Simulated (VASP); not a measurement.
Write the native input for VASP 6.6.1 that does the following.

```
Task                   : single point
Functional             : PBE
Potentials or basis    : VASP PAW PBE potentials, release 64 (Cs_sv, As)
Cutoff                 : 520 eV
k mesh                 : 12 × 12 × 8
Occupations            : gaussian, width 0.1 eV
Spin                   : no spin polarisation
Dipole correction      : no
Further INCAR settings : ALGO = Normal; EDIFF = 1e-06; NBANDS = 16
```

The structure of CsAs2 lies in POSCAR:

```
CsAs2
1.0
    3.8587331693      0.0000000000      0.0000000000
    0.0000000000      3.8587331693      0.0000000000
    0.0000000000      0.0000000000      6.3860333521
Cs As
1 2
Direct
    0.0000000000      0.0000000000      0.0000000000
    0.5000000000      0.0000000000      0.5000000000
    0.0000000000      0.5000000000      0.5000000000
```

The cell was generated, and may not be a known phase.

One way to write it, as run:

INCAR

```
SYSTEM = CsAs2
PREC = Accurate ; ENCUT = 520
EDIFF = 1E-6 ; ISMEAR = 0
SIGMA = 0.1 ; LREAL = .False.
LASPH = .True. ; NELM = 100
ALGO = Normal ; ISIF = 2
LWAVE = .False. ; LCHARG = .True.
GGA = PE ; LELF = .True.
LVHAR = .True. ; NBANDS = 16
```

KPOINTS

```
regular mesh
0
Gamma
  12 12 8
  0 0 0
```

Potentials or basis: VASP PAW PBE potentials, release 64 (Cs_sv, As).

The run is started by

```console
$ cat potpaw_PBE.64/Cs_sv/POTCAR potpaw_PBE.64/As/POTCAR > POTCAR
$ mpirun -np 1 vasp_std > vasp.out
```

It gave:

```yaml
Pressure: 0.1 GPa
Band_gap_on_the_k_mesh: zero (an odd number of electrons rules out a gap without spin polarisation)
```

Caveat: spin-orbit coupling is left out, which moves the levels of the heavy elements; an odd number of electrons without spin polarisation forces a metal; a magnetic or distorted state may lie lower.

Run time: 85 s on 1 thread of Intel(R) Xeon(R) 6975P-C (Granite Rapids) (shared host), peak memory 0.34 GiB.
